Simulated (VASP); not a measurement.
Write the native input for VASP 6.6.1 that does the following.

- Task: single point
- Functional: r2SCAN
- Dispersion: rVV10
- Potentials or basis: VASP PAW PBE potentials, release 64 (Mo_sv)
- Cutoff: 550 eV
- k mesh: 18 × 18 × 18
- Occupations: gaussian, width 0.1 eV
- Spin: no spin polarisation
- Dipole correction: no
- Further INCAR settings: ALGO = Normal; EDIFF = 1e-06; NBANDS = 13

The system is Mo.

```xyz
1
Lattice="-1.6024 1.6024 1.6024 1.6024 -1.6024 1.6024 1.6024 1.6024 -1.6024" Properties=species:S:1:pos:R:3 pbc="T T T"
Mo    0.0000    0.0000    0.0000
```

One way to write it, as run:

POSCAR

```
Mo
1.0
   -1.6024427231      1.6024427231      1.6024427231
    1.6024427231     -1.6024427231      1.6024427231
    1.6024427231      1.6024427231     -1.6024427231
Mo
1
Direct
    0.0000000000      0.0000000000      0.0000000000
```

INCAR.step1

```
SYSTEM = Mo
  PREC = Accurate
  ENCUT = 550
  ISMEAR = 0
  SIGMA = 0.1
  LREAL = .False.
  LASPH = .True.
  NELM = 120
  NBANDS = 13
  GGA = PE
  ALGO = Normal
  EDIFF = 1E-5
  LWAVE = .True.
  LCHARG = .False.
  GGA_COMPAT = .False.
```

INCAR.step2

```
SYSTEM = Mo
  PREC = Accurate
  ENCUT = 550
  EDIFF = 1E-6
  ISMEAR = 0
  SIGMA = 0.1
  LREAL = .False.
  LASPH = .True.
  NELM = 120
  ALGO = Normal
  ISIF = 2
  LWAVE = .False.
  LCHARG = .False.
  METAGGA = R2SCAN
  LMIXTAU = .True.
  LUSE_VDW = .True.
  IVDW_NL = 2
  BPARAM = 11.95
  CPARAM = 0.0093
  NBANDS = 13
  ISTART = 1
  GGA_COMPAT = .False.
```

KPOINTS

```
Automatic mesh
0
Gamma
  18 18 18
  0 0 0
```

Potentials or basis: VASP PAW PBE potentials, release 64 (Mo_sv).

The run is started by

```bash
$ cat potpaw_PBE.64/Mo_sv/POTCAR > POTCAR
$ cp INCAR.step1 INCAR
$ mpirun -np 1 vasp_std > vasp.out
$ cp INCAR.step2 INCAR
$ mpirun -np 1 vasp_std > vasp.out
```

It gave:

| Item | Value |
| --- | --- |
| Pressure | -13.1 GPa |
| Band gap on the k mesh | zero (bands 7 and 8 overlap by 5.18 eV) |

Caveat: the cell stands under tension; the PAW data sets were made with another functional, which shifts forces and pressure a little.

It took 2.8 min on 1 thread of Intel Xeon 8481C, with other jobs on the host, peak memory 0.24 GiB.
